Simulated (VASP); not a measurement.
Input of a VASP 6.6.1 run:

File INCAR:

```
PREC     = Accurate       # precision mode
ENCUT    = 520            # plane-wave cutoff, eV
EDIFF    = 1E-6           # SCF threshold, eV
ISMEAR   = -1             # smearing method
SIGMA    = 0.02           # smearing width, eV
LREAL    = False          # projectors in reciprocal space
LASPH    = True           # aspherical terms in the spheres
NELM     = 100            # most SCF steps
ALGO     = Normal         # electronic algorithm
ISIF     = 2              # what is computed and relaxed
LWAVE    = False          # write WAVECAR
LCHARG   = True           # write CHGCAR
GGA      = PE             # functional
LELF     = True           # ELF
LVHAR    = True         
NBANDS   = 19             # bands
```

Contents of KPOINTS:

```
Automatic mesh
0
Gamma
  8 8 8
```

File POSCAR:

```
Ca2C
1.0
    0.0391072550      3.1285803966      3.1285803966
    3.1285803966      0.0391072550      3.1285803966
    3.1676876515      3.1676876515     -0.0000000001
C Ca
1 2
Direct
    0.0000000000      0.0000000000      0.0000000000
    0.2500000000      0.2500000000      0.2500000000
    0.7500000000      0.7500000000      0.7500000000
```

Potentials or basis: VASP PAW PBE potentials, release 64 (C, Ca_sv).

Command:

```sh
$ cat potpaw_PBE.64/C/POTCAR potpaw_PBE.64/Ca_sv/POTCAR > POTCAR
$ mpirun -np 1 vasp_std > vasp.out
```

Q: Predict the pressure.

A: 1.0 GPa.

Q: Predict the band gap on the k mesh.

A: 0.17 eV.

Q: Estimate the largest force.

A: 0.005 eV/Å.

Stress tensor (GPa, compression positive):
```
 0.97 -0.39  0.00
-0.39  0.97  0.00
 0.00  0.00  0.95
```

Caveat: the cell differs from its parent crystal (shear xy strain +2.5%); the structure was generated, so it needn't be the stable form of Ca2C; semilocal functionals underestimate gaps, and a narrow one can read as zero. A k mesh can miss the band edges.

Run time: the PBE single point behind this (3 atoms in its input) needed 4.3 min of wall time on one MPI rank of AMD EPYC 7R43 (Zen 3). The host was shared, so the time is rough.
